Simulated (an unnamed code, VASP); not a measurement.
## One calculation of SiC, two programs

```
Si C
1.0
    -2.27339    2.39206    1.28768
     2.27339   -2.39206    1.28768
     2.27339    2.39206   -1.28768
Si C
1 1
Cartesian
  2.2734 0.0000 1.1409
  0.0000 0.0000 0.1468
```

Alike in both runs: task relaxation of cell and atoms; functional PBE; k mesh 8 × 8 × 8; occupations gaussian, width 0.1 eV; no spin polarisation.

|  | VASP | unnamed code |
| --- | --- | --- |
| version | VASP 6.6.1 | unnamed code |
| potentials or method | VASP PAW PBE potentials, release 64 (Si, C), cutoff 600 eV | scalar-relativistic, plane waves, PAW |
| valence electrons in the cell | 8 | 8 |

|  | VASP | unnamed code | unnamed code less VASP |
| --- | --- | --- | --- |
| gap on the k mesh at the Fermi level, each at its own relaxed structure (eV) | 0.85 | 1.37 | +0.516 |
| relaxed volume (Å³/atom) | 10.34 | 10.49 | +0.150 |
| relaxed cell length with the largest relative difference (Å) | 3.061 | 3.096 | +0.0350 |

One of these differences is far larger than is usual between the two programs; its cause wasn't traced.

Noted on VASP's run: the volume moved by over 15 %.

Cost of the runs:

|  | VASP | unnamed code |
| --- | --- | --- |
| wall time | not given | 62 s |
| run on | 1 core | 1 thread |
| processor | Intel Xeon Platinum 8259CL (Skylake/Cascade Lake) | Arm Neoverse V2 |
| launch command | `mpirun -np 1 vasp_std > vasp.out` | `dft run input.yaml --threads 1 --pin off --max-ram 2560MiB --backend cpu --events-out ev --progress --plain --runs-dir out` |

Each time is that of a single run on a shared host, so it is rough. The unnamed code's time covers its whole relaxation, of 23 steps. The unnamed code was a development build. These times show the scale of the cost.
